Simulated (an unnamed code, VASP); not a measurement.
One calculation of BeAl, two programs

```
CELL_PARAMETERS angstrom
3.78129 0.00000 0.00000
-1.89065 3.27470 0.00000
0.00000 0.00000 4.30013
ATOMIC_POSITIONS crystal
Be 0.00000 0.00000 0.00000
Be 0.00000 0.00000 0.50000
Al 0.33333 0.66667 0.25000
Al 0.66667 0.33333 0.75000
```

Change from the starting cell: species swapped into the CrTe type (P6_3/mmc, No. 194).

Alike in both runs: functional PBE; k mesh 12 × 12 × 12; occupations gaussian, width 0.1 eV; no spin polarisation.

The unnamed code relaxed the structure, and its values are those at the end. VASP's run is a single point on that final structure, the one shown.

|  | VASP | unnamed code |
| --- | --- | --- |
| version | VASP 6.6.1 | unnamed code |
| potentials or method | VASP PAW PBE potentials, release 64 (Be, Al) | scalar-relativistic, plane waves, PAW |
| plane-wave cutoff (eV) | 520 | 420 |
| valence electrons in the cell | 10 | 10 |

```tsv
	VASP	unnamed code	unnamed code less VASP
gap on the k mesh at the Fermi level (eV)	none	none	-
pressure (GPa)	0.0	0.0	-0.02
```

A gap of «none» marks a metal or a gap that the smearing closes. With one functional, cell and mesh, what is left measures potentials, basis and numerics.

How long it took:

- unnamed code: 22 s of wall time on 1 thread of an Arm Neoverse V1, started by `dft run input.yaml --threads 1 --pin off --max-ram 2560MiB --backend cpu --events-out ev --progress --plain --runs-dir out`.

Each time is that of a single run on a host shared with other jobs, which can slow it. The unnamed code's time covers its whole relaxation, of 5 steps. The unnamed code was a development build. These times show the scale of the cost.
